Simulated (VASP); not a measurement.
# ReBi (zincblende type) (F-43m) in VASP: single point with LDA

Aim: the single point of ReBi (zincblende type) with LDA.

All numbers are computed with VASP 6.6.1; they aren't measurements. Logs are shortened: lines on timing, memory, paths and dates and some standing lists are left out, and cuts for length are marked.

### 1 The cell of the first run

It takes space group F-43m (No. 216, cubic). The conventional cell has a = 5.779 Å, b = 5.779 Å, c = 5.779 Å, α = 90.00°, β = 90.00°, γ = 90.00°. Re (site symmetry -43m) has 4 Bi at 2.50 Å within 3.3 Å. Bi (site symmetry -43m) has 4 Re at 2.50 Å within 3.3 Å.

### 2 Single point, LDA

INCAR reads:

```
SYSTEM = ReBi
PREC = Accurate
ENCUT = 600
EDIFF = 1E-6
ISMEAR = -1
SIGMA = 0.1
LREAL = .FALSE.
LASPH = .TRUE.
NELM = 120
ALGO = Normal
ISIF = 2
LWAVE = .FALSE.
LCHARG = .FALSE.
NBANDS = 18
GGA_COMPAT = .FALSE.
```

KPOINTS reads:

```
regular mesh
0
G
  11 11 11
  0 0 0
```

POSCAR reads:

```
ReBi
1.0
    0.0000000000      2.8897039321      2.8897039321
    2.8897039321      0.0000000000      2.8897039321
    2.8897039321      2.8897039321      0.0000000000
Re Bi
1 1
Direct
    0.0000000000      0.0000000000      0.0000000000
    0.2500000000      0.2500000000      0.2500000000
```

Potentials or basis: VASP PAW LDA potentials, release 64 (Re, Bi_d).

Started as:

```
$ cat potpaw_LDA.64/Re/POTCAR potpaw_LDA.64/Bi_d/POTCAR > POTCAR
$ mpirun -np 1 vasp_std > vasp.out
```

OUTCAR:

```text
SYSTEM = ReBi
   PREC = Accurate
   ENCUT = 600
   EDIFF = 1E-6
   ISMEAR = -1
   LREAL = .FALSE.
   LASPH = .TRUE.
   NELM = 120
   ISIF = 2

 ion  position               nearest neighbor table
   1  0.000  0.000  0.000-   2 2.50   2 2.50   2 2.50   2 2.50
   2  0.250  0.250  0.250-   1 2.50   1 2.50   1 2.50   1 2.50

  LATTYP: Found a face centered cubic cell.
 ALAT       =     5.7794078642

  Lattice vectors:

 A1 = (   0.0000000000,   2.8897039321,   2.8897039321)
 A2 = (   2.8897039321,   0.0000000000,   2.8897039321)
 A3 = (   2.8897039321,   2.8897039321,   0.0000000000)

Analysis of symmetry for initial positions (statically):
=====================================================================
 Subroutine PRICEL returns:
 Original cell was already a primitive cell.

 Routine SETGRP: Setting up the symmetry group for a
 face centered cubic supercell.

 Subroutine GETGRP returns: Found 24 space group operations
 (whereof 24 operations were pure point group operations)
 out of a pool of 48 trial point group operations.

The static configuration has the point symmetry T_d .

Analysis of symmetry for dynamics (positions and initial velocities):
=====================================================================
 Subroutine PRICEL returns:
 Original cell was already a primitive cell.

 Routine SETGRP: Setting up the symmetry group for a
 face centered cubic supercell.

 Subroutine GETGRP returns: Found 24 space group operations
 (whereof 24 operations were pure point group operations)
 out of a pool of 48 trial point group operations.

The dynamic configuration has the point symmetry T_d .

 Subroutine INISYM returns: Found 24 space group operations
 (whereof 24 operations are pure point group operations),
 and found     1 'primitive' translations

----------------------------------------------------------------------------------------

                                     Primitive cell

  volume of cell :      48.2603

  direct lattice vectors                    reciprocal lattice vectors
     0.000000000  2.889703932  2.889703932    -0.173028107  0.173028107  0.173028107
     2.889703932  0.000000000  2.889703932     0.173028107 -0.173028107  0.173028107
     2.889703932  2.889703932  0.000000000     0.173028107  0.173028107 -0.173028107

  length of vectors
     4.086658492  4.086658492  4.086658492     0.299693472  0.299693472  0.299693472

  position of ions in fractional coordinates (direct lattice)
     0.000000000  0.000000000  0.000000000
     0.250000000  0.250000000  0.250000000

  ion indices of the primitive-cell ions
   primitive index   ion index
                 1           1
[... 74 lines left out ...]
   LREAL  =      F    real-space projection
   EDIFFG = 0.1E-04   stopping-criterion for IOM
   NSW    =      0    number of steps for IOM
   IBRION =     -1    ionic relax: 0-MD 1-quasi-New 2-CG
   NFREE  =      0    steps in history (QN), initial steepest desc. (CG)
   ISIF   =      2    stress and relaxation
   ISYM   =      2    0-nonsym 1-usesym 2-fastsym
   POTIM  = 0.5000    time-step for ionic-motion
   TEBEG  =    0.0;   TEEND  =   0.0 temperature during run
   PSTRESS=    0.0 pullay stress
   NELECT =      22.0000    total number of electrons
   NUPDOWN=      -1.0000    fix difference up-down
   EMIN   =  10.00;   EMAX   =-10.00  energy-range for DOS
   EFERMI =   0.00;   METHOD = LEGACY
   ISMEAR =    -1;   SIGMA  =   0.10  broadening in eV -4-tet -1-fermi 0-gaus
   EFERMI_NEDOS =   21; number of points for ismear=-14 and -15
   IALGO  =     38    algorithm
   IMIX   =      4    mixing-type and parameters
     AMIX     =   0.40;   BMIX     =  1.00
     AMIX_MAG =   1.60;   BMIX_MAG =  1.00
  volume/ion in A,a.u.               =      24.13       162.84
  Fermi-wavevector in a.u.,A,eV,Ry     =   1.259947  2.380955 21.598802  1.587467
  Thomas-Fermi vector in A             =   2.393482
   LORBIT       =      0    0 simple, 1 ext, 2 COOP (PROOUT), +10 PAW based schemes
   GGA     = CA    functional components
   LHFCALC =     F    Hartree Fock is set to
   AEXX    =    0.0000 exact exchange contribution
   IVDW    =     0    specifies the selected vdW correction
   LEPSILON=     F    determine dielectric tensor
   LRPA    =     F    only Hartree local field effects (RPA)
 non-spin polarized calculation
  energy-cutoff  :      600.00
  volume of cell :       48.26
 maximum number of plane-waves:      1639
 NGX is ok and might be reduce to    36

 number of electron      22.0000002 magnetization

 Free energy of the ion-electron system (eV)
  ---------------------------------------------------
  ext. energy  EPLUGINS =         0.00000000
  ---------------------------------------------------
  free energy    TOTEN  =       -13.65835455 eV

  energy without entropy =      -13.54389095  energy(sigma->0) =      -13.60112275

 E-fermi :   6.4614     XC(G=0): -11.1261

 val. band max:        6.4417982452   @ k =  -0.4545   0.0909   0.0000
 cond. band min:       6.4648749620   @ k =  -0.4545   0.4545   0.0909
 fundamental gap:      0.0230767168
 Fermi energy:         6.4614192732

 k-point     1 :       0.0000    0.0000    0.0000
  band No.  band energies     occupation
      1     -15.9038      2.00000
      2     -15.9038      2.00000
      3     -15.9038      2.00000
      4     -15.8372      2.00000
      5     -15.8372      2.00000
      6      -6.2579      2.00000
[... 481 lines left out ...]
      5     -15.8243      2.00000
      6      -5.4404      2.00000
[... 10 lines left out ...]
     17      16.2167      0.00000
     18      16.4859      0.00000

 [... further k-points ...]

------------------------ aborting loop because EDIFF is reached ----------------------------------------

  FORCE on cell =-STRESS in cart. coord.  units (eV):
  Direction    XX          YY          ZZ          XY          YZ          ZX
  --------------------------------------------------------------------------------------
  -------------------------------------------------------------------------------------
  Total        6.9564377      6.9564377      6.9564377      0.0000000      0.0000000      0.0000000
  in kB      230.9444020    230.9444020    230.9444020      0.0000000      0.0000000      0.0000000
  external PRESSURE =     230.9444020 kB  Pullay stress =       0.0000000 kB

 VOLUME and BASIS-vectors are now :
 -----------------------------------------------------------------------------
  energy-cutoff  :      600.00
  volume of cell :       48.26
      direct lattice vectors                 reciprocal lattice vectors
     0.000000000  2.889703932  2.889703932    -0.173028107  0.173028107  0.173028107
     2.889703932  0.000000000  2.889703932     0.173028107 -0.173028107  0.173028107
     2.889703932  2.889703932  0.000000000     0.173028107  0.173028107 -0.173028107

 POSITION                                       TOTAL-FORCE (eV/Angst)
 -----------------------------------------------------------------------------------
      0.00000      0.00000      0.00000         0.000000     -0.000000      0.000000
      1.44485      1.44485      1.44485        -0.000000      0.000000      0.000000
 -----------------------------------------------------------------------------------
    total drift:                                0.000000      0.000000      0.000000

  FREE ENERGIE OF THE ION-ELECTRON SYSTEM (eV)
  ---------------------------------------------------
  free  energy   TOTEN  =       -13.6583545509 eV

  energy  without entropy=      -13.5438909505  energy(sigma->0) =      -13.60112275
```

OSZICAR:

```text
N       E                     dE             d eps       ncg     rms          rms(c)
DAV:   1     0.230771299368E+03    0.23077E+03   -0.11981E+04  2056   0.156E+03
DAV:   2     0.405914218164E+01   -0.22671E+03   -0.21829E+03  2772   0.499E+02
DAV:   3    -0.134220485242E+02   -0.17481E+02   -0.16968E+02  3104   0.147E+02
DAV:   4    -0.138821804779E+02   -0.46013E+00   -0.45667E+00  3088   0.205E+01
DAV:   5    -0.139024100891E+02   -0.20230E-01   -0.20227E-01  3382   0.434E+00    0.214E+01
DAV:   6    -0.137295117183E+02    0.17290E+00   -0.20383E-01  3560   0.462E+00    0.110E+01
DAV:   7    -0.136617702091E+02    0.67742E-01   -0.64439E-02  3200   0.291E+00    0.274E+00
DAV:   8    -0.136584646892E+02    0.33055E-02   -0.11094E-02  3704   0.102E+00    0.122E-01
DAV:   9    -0.136583550732E+02    0.10962E-03   -0.64012E-04  3040   0.327E-01    0.168E-02
DAV:  10    -0.136583536174E+02    0.14558E-05   -0.30944E-05  3280   0.730E-02    0.109E-02
DAV:  11    -0.136583545509E+02   -0.93354E-06   -0.25331E-06  2480   0.218E-02
   1 F= -.13658355E+02 E0= -.13601123E+02  d E =-.114464E+00
```

stdout:

```text
POSCAR found type information on POSCAR ReBi
 POSCAR found :  2 types and       2 ions
 scaLAPACK will be used
 LDA part: xc-table for (Slater(with rela. corr.)+CA(PZ))
 , standard interpolation
 POSCAR, INCAR and KPOINTS ok, starting setup
 FFT: planning ... GRIDC
 FFT: planning ... GRID_SOFT
 FFT: planning ... GRID
 WAVECAR not read
 entering main loop
```

It took 76 s on 1 thread of Intel Xeon 8481C, shared host; peak memory 0.21 GiB.

Results:

| Item | Value |
| --- | --- |
| Free energy | -13.6584 eV |
| Pressure | 23.1 GPa |

Caveat: the cell stands under pressure; spin-orbit coupling is left out, which moves the levels of the heavy elements.
